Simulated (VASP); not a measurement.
# F (P6/mmm) in VASP: further runs

F is run at these levels: PBE; tasks: relaxation of cell and atoms, single point.

Everything below comes from runs of VASP 6.6.1. Logs are shortened: lines on timing, memory, paths and dates and some standing lists are left out, and cuts for length are marked.

### Step 1. The cell of the first run

Symmetry: P6/mmm, No. 191, hexagonal system. The conventional cell has a = 2.058 Å, b = 2.058 Å, c = 1.934 Å, α = 90.00°, β = 90.00°, γ = 120.00°. F (site symmetry 6/mmm) has 8 F at 1.93 to 2.06 Å within 2.6 Å.

### Step 2. Relaxation of cell and atoms, PBE, target pressure 53 GPa, at which the enthalpy is minimised

INCAR

```
PREC = Accurate ; ENCUT = 600
EDIFF = 1E-7 ; ISMEAR = -1
SIGMA = 0.08 ; LREAL = F
LASPH = T ; NELM = 120
ALGO = Normal ; ISIF = 3
LWAVE = F ; LCHARG = F
GGA = PE ; IBRION = 2
NSW = 60 ; EDIFFG = -0.005
PSTRESS = 530.0 ; GGA_COMPAT = F
NELMIN = 4
```

KPOINTS

```
Automatic mesh
0
Gamma
  20 20 18
```

POSCAR

```
F
1.0
    2.0578365309      0.0000000000      0.0000000000
   -1.0289182654      1.7821387126      0.0000000000
    0.0000000000      0.0000000000      1.9343663390
F
1
Direct
    0.0000000000      0.0000000000      0.0000000000
```

Potentials or basis: VASP PAW PBE potentials, release 64 (F).

The run is started by

```sh
cat potpaw_PBE.64/F/POTCAR > POTCAR
mpirun -np 1 vasp_std > vasp.out
```

OUTCAR:

```text
PREC = Accurate
   ENCUT = 600
   EDIFF = 1E-7
   ISMEAR = -1
   LREAL = F
   LASPH = T
   NELM = 120
   ISIF = 3
   GGA = PE
   IBRION = 2
   NSW = 60
   EDIFFG = -0.005
   PSTRESS = 530.0
   NELMIN = 4

 ion  position               nearest neighbor table
   1  0.000  0.000  0.000-

  LATTYP: Found a hexagonal cell.
 ALAT       =     2.0578365309
 C/A-ratio  =     0.9400000000

  Lattice vectors:

 A1 = (   2.0578365309,   0.0000000000,   0.0000000000)
 A2 = (  -1.0289182654,   1.7821387126,   0.0000000000)
 A3 = (   0.0000000000,   0.0000000000,   1.9343663390)

Analysis of symmetry for initial positions (statically):
=====================================================================
 Subroutine PRICEL returns:
 Original cell was already a primitive cell.

 Routine SETGRP: Setting up the symmetry group for a
 hexagonal supercell.

 Subroutine GETGRP returns: Found 24 space group operations
 (whereof 24 operations were pure point group operations)
 out of a pool of 24 trial point group operations.

The static configuration has the point symmetry D_6h.

Analysis of symmetry for dynamics (positions and initial velocities):
=====================================================================
 Subroutine PRICEL returns:
 Original cell was already a primitive cell.

 Routine SETGRP: Setting up the symmetry group for a
 hexagonal supercell.

 Subroutine GETGRP returns: Found 24 space group operations
 (whereof 24 operations were pure point group operations)
 out of a pool of 24 trial point group operations.

The dynamic configuration has the point symmetry D_6h.

 Subroutine INISYM returns: Found 24 space group operations
 (whereof 24 operations are pure point group operations),
 and found     1 'primitive' translations

----------------------------------------------------------------------------------------

                                     Primitive cell

  volume of cell :       7.0940

  direct lattice vectors                    reciprocal lattice vectors
     2.057836531  0.000000000  0.000000000     0.485947248  0.280561775  0.000000000
    -1.028918265  1.782138713  0.000000000     0.000000000  0.561123549  0.000000000
     0.000000000  0.000000000  1.934366339     0.000000000  0.000000000  0.516965158

  length of vectors
     2.057836531  2.057836531  1.934366339     0.561123549  0.561123549  0.516965158

  position of ions in fractional coordinates (direct lattice)
     0.000000000  0.000000000  0.000000000

  ion indices of the primitive-cell ions
   primitive index   ion index
                 1           1

----------------------------------------------------------------------------------------

 KPOINTS: Automatic mesh

Automatic generation of k-mesh.
 Grid dimensions read from file:
 generate k-points for:   20   20   18

 Generating k-lattice:

  Cartesian coordinates                     Fractional coordinates (reciprocal lattice)
     0.024297362  0.014028089  0.000000000     0.050000000  0.000000000  0.000000000
     0.000000000  0.028056177  0.000000000     0.000000000  0.050000000  0.000000000
     0.000000000  0.000000000  0.028720287     0.000000000  0.000000000  0.055555556

  Length of vectors
     0.028056177  0.028056177  0.028720287

  Shift w.r.t. Gamma in fractional coordinates (k-lattice)
     0.000000000  0.000000000  0.000000000

 Subroutine IBZKPT returns following result:
 ===========================================

 Found    440 irreducible k-points:

 Following reciprocal coordinates:
            Coordinates               Weight
  0.000000  0.000000  0.000000      1.000000
  0.050000 -0.000000  0.000000      6.000000
  0.100000 -0.000000  0.000000      6.000000
  0.150000 -0.000000  0.000000      6.000000
  0.200000 -0.000000  0.000000      6.000000
  0.250000 -0.000000  0.000000      6.000000
[... 16 lines left out ...]
  0.200000  0.100000  0.000000     12.000000
  0.250000  0.100000  0.000000     12.000000
 [... further k-points ...]
   k-points           NKPTS =    440   k-points in BZ     NKDIM =    440   number of bands    NBANDS=      7
   number of dos      NEDOS =    301   number of ions     NIONS =      1
   total plane-waves  NPLWV =   4096
   dimension x,y,z NGX =    16 NGY =   16 NGZ =   16
   dimension x,y,z NGXF=    32 NGYF=   32 NGZF=   32
   ions per type =               1
   NGX,Y,Z   is equivalent  to a cutoff of  12.93, 12.93, 13.75 a.u.
   NGXF,Y,Z  is equivalent  to a cutoff of  25.85, 25.85, 27.50 a.u.
 SYSTEM =  unknown system
   PREC   = accura    normal or accurate (medium, high low for compatibility)
   ISTART =      0    job   : 0-new  1-cont  2-samecut
   ICHARG =      2    charge: 1-file 2-atom 10-const
   ISPIN  =      1    spin polarized calculation?
   LNONCOLLINEAR =      F non collinear calculations
   LSORBIT =      F    spin-orbit coupling
   LASPH  =      T    aspherical Exc in radial PAW
   ENCUT  =  600.0 eV  44.10 Ry    6.64 a.u.   4.11  4.11  3.86*2*pi/ulx,y,z
   NELM   =    120;   NELMIN=  4; NELMDL= -5     # of ELM steps
   EDIFF  = 0.1E-06   stopping-criterion for ELM
   LREAL  =      F    real-space projection
   EDIFFG = -.5E-02   stopping-criterion for IOM
   NSW    =     60    number of steps for IOM
   IBRION =      2    ionic relax: 0-MD 1-quasi-New 2-CG
   NFREE  =      1    steps in history (QN), initial steepest desc. (CG)
   ISIF   =      3    stress and relaxation
   ISYM   =      2    0-nonsym 1-usesym 2-fastsym
   POTIM  = 0.5000    time-step for ionic-motion
   TEBEG  =    0.0;   TEEND  =   0.0 temperature during run
   PSTRESS=  530.0 pullay stress
   NELECT =       7.0000    total number of electrons
   NUPDOWN=      -1.0000    fix difference up-down
   EMIN   =  10.00;   EMAX   =-10.00  energy-range for DOS
   EFERMI =   0.00;   METHOD = LEGACY
   ISMEAR =    -1;   SIGMA  =   0.08  broadening in eV -4-tet -1-fermi 0-gaus
   EFERMI_NEDOS =   21; number of points for ismear=-14 and -15
   IALGO  =     38    algorithm
   IMIX   =      4    mixing-type and parameters
     AMIX     =   0.40;   BMIX     =  1.00
     AMIX_MAG =   1.60;   BMIX_MAG =  1.00
  volume/ion in A,a.u.               =       7.09        47.87
  Fermi-wavevector in a.u.,A,eV,Ry     =   1.629836  3.079943 36.142029  2.656364
  Thomas-Fermi vector in A             =   2.722236
   LORBIT       =      0    0 simple, 1 ext, 2 COOP (PROOUT), +10 PAW based schemes
   GGA     = PE    functional components
   LHFCALC =     F    Hartree Fock is set to
   AEXX    =    0.0000 exact exchange contribution
   IVDW    =     0    specifies the selected vdW correction
   LEPSILON=     F    determine dielectric tensor
   LRPA    =     F    only Hartree local field effects (RPA)
 conjugate gradient relaxation of ions
 non-spin polarized calculation
  energy-cutoff  :      600.00
  volume of cell :        7.09
 maximum number of plane-waves:       252
   NGX =  9   NGY =  9   NGZ =  7

--------------------------------------- Ionic step        1  -------------------------------------------

 number of electron       6.9999992 magnetization

 Free energy of the ion-electron system (eV)
  ---------------------------------------------------
  ext. energy  EPLUGINS =         0.00000000
  ---------------------------------------------------
  free energy    TOTEN  =        -0.58023436 eV

  energy without entropy =       -0.55743276  energy(sigma->0) =       -0.56883356

------------------------ aborting loop because EDIFF is reached ----------------------------------------

  FORCE on cell =-STRESS in cart. coord.  units (eV):
  Direction    XX          YY          ZZ          XY          YZ          ZX
  --------------------------------------------------------------------------------------
  -------------------------------------------------------------------------------------
  Total        3.1945576      3.1945576      1.0801455      0.0000000      0.0000000     -0.0000000
  in kB      721.4898149    721.4898149    243.9505117      0.0000000      0.0000000     -0.0000000
  external PRESSURE =      32.3100472 kB  Pullay stress =     530.0000000 kB
[... 281 lines left out ...]
  enthalpy is  TOTEN    =         1.4042701490 eV   P V=        2.4201071723

--------------------------------------- Ionic step        9  -------------------------------------------

 number of electron       6.9999989 magnetization

 Free energy of the ion-electron system (eV)
  ---------------------------------------------------
  ext. energy  EPLUGINS =         0.00000000
  ---------------------------------------------------
  free energy    TOTEN  =        -1.01719908 eV

  energy without entropy =       -1.00581545  energy(sigma->0) =       -1.01150726

 E-fermi :   0.7144     XC(G=0): -11.9413

 val. band max:        0.7108745649   @ k =   0.1000  -0.0000   0.3889
 cond. band min:       0.7168246565   @ k =   0.2000   0.1500   0.5000
 fundamental gap:      0.0059500917
 Fermi energy:         0.7143605011

 k-point     1 :       0.0000    0.0000    0.0000
  band No.  band energies     occupation
      1     -25.3439      2.00000
      2      -1.0465      2.00000
      3      -1.0465      2.00000
      4       4.4410      0.00000
      5      14.9710      0.00000
      6      33.4809      0.00000
      7      33.4809      0.00000
[... 221 lines left out ...]
 k-point    24 :       0.2500    0.1000    0.0000
  band No.  band energies     occupation
      1     -24.1615      2.00000
      2      -4.8545      2.00000
      3      -2.0694      2.00000
      4       4.6078      0.00000
      5      19.3305      0.00000
      6      24.2099      0.00000
      7      37.8021      0.00000

 [... further k-points ...]

------------------------ aborting loop because EDIFF is reached ----------------------------------------

  FORCE on cell =-STRESS in cart. coord.  units (eV):
  Direction    XX          YY          ZZ          XY          YZ          ZX
  --------------------------------------------------------------------------------------
  -------------------------------------------------------------------------------------
  Total        2.4180087      2.4180087      2.4230190      0.0000000     -0.0000000      0.0000000
  in kB      529.2427085    529.2427085    530.3393379      0.0000000     -0.0000000      0.0000000
  external PRESSURE =      -0.3917483 kB  Pullay stress =     530.0000000 kB
[... 16 lines left out ...]
  FREE ENERGIE OF THE ION-ELECTRON SYSTEM (eV)
  ---------------------------------------------------
  free  energy   TOTEN  =        -1.0171990787 eV

  energy  without entropy=       -1.0058154478  energy(sigma->0) =       -1.01150726

  enthalpy is  TOTEN    =         1.4042695819 eV   P V=        2.4214686606

 reached required accuracy - stopping structural energy minimisation
```

It took 48 s on 1 thread of Intel Xeon (Emerald Rapids), shared host; peak memory 0.13 GiB.

Results:

| Property | Result |
| --- | --- |
| Free energy | -1.0172 eV |
| Relaxed volume | 7.32 Å³/atom |
| Relaxed cell | a = 2.271 Å, b = 2.271 Å, c = 1.640 Å, α = 90.00°, β = 90.00°, γ = 120.00° |
| Space group after relaxing (to 0.1 Å) | P6/mmm (No. 191) |
| Energy change on relaxing (the run minimises the enthalpy) | -437.0 meV/atom |
| Ionic steps | 9 |
| Pressure after relaxing | 53.0 GPa |
| Band gap on the k mesh | zero (an odd number of electrons rules out a gap without spin polarisation) |

Stress tensor (GPa, compression positive):
```
52.92  0.00  0.00
 0.00 52.92  0.00
 0.00  0.00 53.03
```

Step by step:
```csv
step,energy change (eV),largest force (eV/Å),pressure (GPa),volume (Å³)
1,0.0000,0.0000,56.23,7.09
2,-0.2121,0.0000,48.89,7.22
3,-0.4209,0.0000,50.36,7.30
4,1.0014,0.0000,148.97,7.17
5,-0.4296,0.0000,52.33,7.30
6,-0.4311,0.0000,53.79,7.30
7,-0.4472,0.0000,51.16,7.35
8,-0.4356,0.0000,53.07,7.32
9,-0.4370,0.0000,52.96,7.32
```

Final structure:
```
CELL_PARAMETERS angstrom
2.27054 0.00000 0.00000
-1.13527 1.96635 0.00000
0.00000 0.00000 1.63955
ATOMIC_POSITIONS crystal
F 0.00000 0.00000 0.00000
```

Caveat: the cell is relaxed towards a set pressure, so the run minimises the enthalpy, not the energy; a cell axis changed by over 15 % at a fixed basis, so the end point is rough; an odd number of electrons without spin polarisation forces a metal; a magnetic or distorted state may lie lower.

### Step 3. Single point, PBE

This run uses another cell than the first one, of 7.36 Å³/atom.

INCAR

```
SYSTEM = F
PREC     = Accurate       ! precision mode
ENCUT    = 600            ! plane-wave cutoff, eV
EDIFF    = 1E-6           ! SCF threshold, eV
ISMEAR   = -1             ! smearing method
SIGMA    = 0.08           ! smearing width, eV
LREAL    = .False.        ! projectors in reciprocal space
LASPH    = .True.         ! aspherical terms in the spheres
NELM     = 120            ! most SCF steps
ALGO     = Normal         ! electronic algorithm
ISIF     = 2              ! what is computed and relaxed
LWAVE    = .False.        ! write WAVECAR
LCHARG   = .False.        ! write CHGCAR
GGA      = PE             ! functional
NBANDS   = 10             ! bands
GGA_COMPAT= .False.
```

KPOINTS

```
regular mesh
0
Gamma
  20 20 18
  0 0 0
```

POSCAR

```
F
1.0
    2.2764120854      0.0000000000      0.0000000000
   -1.1382060427      1.9714306954      0.0000000000
    0.0000000000      0.0000000000      1.6401263777
F
1
Direct
    0.0000000000      0.0000000000      0.0000000000
```

Potentials or basis: VASP PAW PBE potentials, release 64 (F).

The run is started by

```sh
cat potpaw_PBE.64/F/POTCAR > POTCAR
mpirun -np 1 vasp_std > vasp.out
```

Run time: 16 s. Hardware: 1 thread of Intel Xeon 8481C, shared host; peak memory 0.14 GiB.

Results (log left out):

```yaml
Free_energy: -1.0327 eV
Pressure: 52.1 GPa
Band_gap_on_the_k_mesh: zero (an odd number of electrons rules out a gap without spin polarisation)
```

Stress tensor (GPa, compression positive):
```
52.23  0.00  0.00
 0.00 52.23  0.00
 0.00  0.00 51.93
```

Levels at points of the mesh, in eV from the Fermi level:
```csv
k point,band 1,band 2,band 3,band 4,band 5,band 6,band 7,band 8
"(0.00, 0.00, 0.00)",-26.01,-1.77,-1.77,3.74,14.18,32.67,32.67,37.16
"(0.50, 0.00, 0.00)",-24.24,-7.28,-2.83,3.97,18.96,22.88,39.82,42.30
"(0.00, 0.00, 0.50)",-19.92,-9.74,0.70,0.70,23.99,26.57,40.48,40.48
"(0.50, 0.00, 0.50)",-18.61,-8.48,-2.69,0.01,19.46,31.23,32.31,34.56
```

Caveat: the cell stands under pressure; an odd number of electrons without spin polarisation forces a metal; a magnetic or distorted state may lie lower.
